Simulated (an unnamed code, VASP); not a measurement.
## Fe: VASP beside the unnamed code

INCAR

```
PREC     = Accurate       # precision mode
ENCUT    = 520            # plane-wave cutoff, eV
EDIFF    = 1E-6           # SCF threshold, eV
ISMEAR   = -1             # smearing method
SIGMA    = 0.1            # smearing width, eV
LREAL    = False          # projectors in reciprocal space
LASPH    = True           # aspherical terms in the spheres
NELM     = 100            # most SCF steps
ALGO     = Normal         # electronic algorithm
ISIF     = 2              # what is computed and relaxed
LWAVE    = False          # write WAVECAR
LCHARG   = False          # write CHGCAR
GGA      = CA             # functional
NBANDS   = 10             # bands
```

File KPOINTS:

```
Automatic mesh
0
Gamma
  16 16 16
```

File POSCAR:

```
Fe
1.0
    2.1523757928      0.0000000000      0.0000000000
    0.0000000000      2.1523757928      0.0000000000
    0.0000000000      0.0000000000      2.1523757928
Fe
1
Direct
    0.0000000000      0.0000000000      0.0000000000
```

Input for the unnamed code:

```yaml
crystal:
  lattice:
    - [2.1523757928, 0.0, 0.0]
    - [0.0, 2.1523757928, 0.0]
    - [0.0, 0.0, 2.1523757928]
  atoms:
    - { symbol: Fe, position: [0.0, 0.0, 0.0] }
hamiltonian:
  xc: lda
  pseudopotentials:
    kind: paw
    paw:
      Fe: "pseudopotentials/Fe.paw"
basis:
  ecutwfc: 420
  fft_grid_basis: typed
kpoints:
  mp_grid: { grid: [16, 16, 16], shift: [0, 0, 0] }
magnetization:
  spin_polarized: false
scf:
  occupations: { method: fermi_dirac, width: 0.1 }
  lower_state_search: "off"
output:
  stress: true
```

Alike in both runs: task single point; functional LDA; k mesh 16 × 16 × 16; occupations fermi-dirac, width 0.1 eV; no spin polarisation.

|  | VASP | unnamed code |
| --- | --- | --- |
| version | VASP 6.6.1 | unnamed code |
| potentials or method | VASP PAW LDA potentials, release 64 (Fe), cutoff 520 eV | plane waves (420 eV) with PAW, scalar-relativistic |
| valence electrons in the cell | 8 | 16 |

The unnamed code gave:

* pressure (GPa): 25.2

Task: Which values does VASP return?

Result: Pressure (GPa): 24.0.

LDA's correlation is that of Perdew and Zunger in VASP and of Perdew and Wang (1992) in the unnamed code. VASP's potentials hold 8 valence electrons a cell and the unnamed code's 16, so a difference there can come from the potentials and not from the codes.

How long it took:

|  | VASP | unnamed code |
| --- | --- | --- |
| wall time | not given | 0.9 s |
| run on | 1 core | 2 threads |
| processor | Intel Xeon 6975P-C | Arm Neoverse V1 |
| launch command | `mpirun -np 1 vasp_std > vasp.out` | not recorded |

Each time is that of a single run on a shared host, so it is rough. A time includes anything else that the run computed. The unnamed code was a development build.
